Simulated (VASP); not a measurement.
A run of VASP 6.6.1 is set up as follows.

Contents of INCAR:

```
PREC = Accurate ; ENCUT = 500
EDIFF = 1E-6 ; ISMEAR = 0
SIGMA = 0.2 ; LREAL = False
LASPH = True ; NELM = 120
ALGO = Normal ; ISIF = 2
LWAVE = False ; LCHARG = False
GGA = PE ; NBANDS = 47
GGA_COMPAT = False
```

File KPOINTS:

```
Automatic mesh
0
Gamma
  3 3 3
```

The input POSCAR:

```
Sc3PIr4
1.0
    5.5415067898      0.0000000000      0.0000000000
   -2.7707533949      4.7990856552      0.0000000000
    0.0000000000      0.0000000000      5.0877660873
Sc P Ir
3 1 4
Direct
    0.5000000000      0.0000000000      0.5000000000
    0.0000000000      0.5000000000      0.5000000000
    0.5000000000      0.5000000000      0.5000000000
    0.0000000000      0.0000000000      0.5000000000
    0.5000000000      0.0000000000      0.0000000000
    0.0000000000      0.5000000000      0.0000000000
    0.5000000000      0.5000000000      0.0000000000
    0.0000000000      0.0000000000      0.0000000000
```

Potentials or basis: VASP PAW PBE potentials, release 64 (Sc_sv, P, Ir).

Launch:

```sh
$ cat potpaw_PBE.64/Sc_sv/POTCAR potpaw_PBE.64/P/POTCAR potpaw_PBE.64/Ir/POTCAR > POTCAR
$ mpirun -np 1 vasp_std > vasp.out
```

Task: Predict the pressure.

Result: 0.3 GPa.

Task: Predict the band gap on the k mesh.

Result: Zero (bands 37 and 38 overlap by 0.31 eV).

Caveat: the k points lie up to 0.44 Å⁻¹ apart; spin-orbit coupling is left out, which moves the levels of the heavy elements.

Time and hardware: the PBE single point behind this (8 atoms in its input) needed 70 s of wall time on one MPI rank of Intel Xeon 8481C. The host was shared with other jobs.
